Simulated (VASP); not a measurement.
Here is a VASP 6.6.1 calculation.

Contents of INCAR:

```
PREC = Accurate ; ENCUT = 500
EDIFF = 1E-6 ; ISMEAR = 0
SIGMA = 0.15 ; LREAL = False
LASPH = True ; NELM = 120
ALGO = Normal ; ISIF = 2
LWAVE = False ; LCHARG = False
GGA = PE ; NBANDS = 31
GGA_COMPAT = False
```

The input KPOINTS:

```
regular mesh
0
Gamma
  3 3 2
```

POSCAR

```
TePbS4
1.0
    4.7325307043      0.0000000000      0.0000000000
   -2.3662653521      4.0984918141      0.0000000000
    0.0000000000      0.0000000000     10.2496075848
Te Pb S
1 1 4
Direct
    0.0000000000      0.0000000000      0.5000000000
    0.0000000000      0.0000000000      0.0000000000
    0.0000000000      0.0000000000      0.2652890642
    0.0000000000      0.0000000000      0.7347109358
    0.3333333333      0.6666666667      0.5000000000
    0.6666666667      0.3333333333      0.0000000000
```

Potentials or basis: VASP PAW PBE potentials, release 64 (Te, Pb_d, S).

Run with:

```sh
$ cat potpaw_PBE.64/Te/POTCAR potpaw_PBE.64/Pb_d/POTCAR potpaw_PBE.64/S/POTCAR > POTCAR
$ mpirun -np 1 vasp_std > vasp.out
```

**Question.** What does it give for the largest force?

**Answer.** 0.061 eV/Å.

**Question.** What does it give for the pressure?

**Answer.** -0.1 GPa.

Forces on the atoms (eV/Å):
```
Te   0.000  0.000  0.000
Pb   0.000  0.000  0.000
S    0.000  0.000  0.061
S    0.000  0.000 -0.061
S    0.000  0.000  0.000
S    0.000  0.000  0.000
```

Caveat: the k points lie up to 0.51 Å⁻¹ apart.

Time and hardware: the PBE single point behind this (6 atoms in its input) took 51 s of wall time on one MPI rank of Intel Xeon (Emerald Rapids). The host was shared with other jobs, which can slow a run.
